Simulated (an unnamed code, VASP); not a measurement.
Two plane-wave programs on SnO

The input INCAR:

```
ALGO = Normal
DIPOL = 0.5 0.5 0.399
EDIFF = 1E-6
ENCUT = 520
GGA = PE
GGA_COMPAT = F
IDIPOL = 3
ISIF = 2
ISMEAR = 0
IVDW = 12
LASPH = T
LCHARG = T
LDIPOL = T
LELF = T
LREAL = F
LVACPOTAV = T
LVHAR = T
LWAVE = F
NBANDS = 50
NELM = 120
NELMDL = -8
PREC = Accurate
SIGMA = 0.05
```

KPOINTS

```
k-points
0
Gamma
  7 7 1
```

POSCAR

```
SnO
1.0
    3.8201710175      0.0000000000      0.0000000000
    0.0000000000      3.8201710175      0.0000000000
    0.0000000000      0.0000000000     22.2260715637
Sn O
4 4
Direct
    0.5000000000      0.0000000000      0.2024649290
    0.0000000000      0.5000000000      0.3087831227
    0.3750000000      0.8750000000      0.4896517925
   -0.1250000000      1.3750000000      0.5959699862
    0.0000000000      0.0000000000      0.2556240258
    0.5000000000      0.5000000000      0.2556240258
   -0.1250000000      0.8750000000      0.5428108894
    0.3750000000      1.3750000000      0.5428108894
```

Input for the unnamed code:

```yaml
crystal:
  lattice:
    - [3.8201710175, 0.0, 0.0]
    - [0.0, 3.8201710175, 0.0]
    - [0.0, 0.0, 22.2260715637]
  atoms:
    - { symbol: Sn, position: [0.5, 0.0, 0.202464929] }
    - { symbol: O, position: [0.0, 0.0, 0.2556240258] }
    - { symbol: O, position: [0.5, 0.5, 0.2556240258] }
    - { symbol: Sn, position: [0.0, 0.5, 0.3087831227] }
    - { symbol: Sn, position: [0.375, 0.875, 0.4896517925] }
    - { symbol: O, position: [-0.125, 0.875, 0.5428108894] }
    - { symbol: O, position: [0.375, 1.375, 0.5428108894] }
    - { symbol: Sn, position: [-0.125, 1.375, 0.5959699862] }
basis:
  ecutwfc: 420
kpoints:
  mp_grid: { grid: [7, 7, 1] }
hamiltonian:
  xc: pbe
  pseudopotentials: { kind: paw, paw: { folder: soft_1 } }
  dispersion: d3bj
scf:
  occupations: { method: gaussian, width: 0.05 }
output:
  forces: true
  eigenvalues: true
efield:
  axis: 3
  dipole_correction: true
  ramp_width: 0.04
```

Alike in both runs: task single point; functional PBE; dispersion D3(BJ); k mesh 7 × 7 × 1; occupations gaussian, width 0.05 eV; no spin polarisation.

|  | VASP | unnamed code |
| --- | --- | --- |
| version | VASP 6.6.1 | unnamed code |
| potentials or method | VASP PAW PBE potentials, release 64 (Sn_d, O) | scalar-relativistic, plane waves, PAW |
| plane-wave cutoff (eV) | 520 | 420 |
| valence electrons in the cell | 80 | 80 |

```tsv
	VASP	unnamed code	unnamed code less VASP
gap on the k mesh at the Fermi level (eV)	2.53	2.55	+0.019
least direct gap on the mesh (eV)	2.55	2.59	+0.044
rms of the force components (eV/Å)	0.056	0.026	-0.0305
```

How long it took:

|  | unnamed code | VASP |
| --- | --- | --- |
| wall time | 5.4 s | not given |
| run on | 2 threads | 1 core |
| processor | AMD EPYC 9R45 (Zen 5) | virtual AMD Turin |
| launch command | `dft run input.yaml --threads 2 --pin off --max-ram 6144MiB --backend cpu --events-out ev --progress --plain --runs-dir out` | `mpirun -np 1 vasp_std > vasp.out` |

Each time is that of a single run on a shared host, so it is rough. A run may also have computed things that aren't shown. The unnamed code was a development build. These times show the scale of the cost.
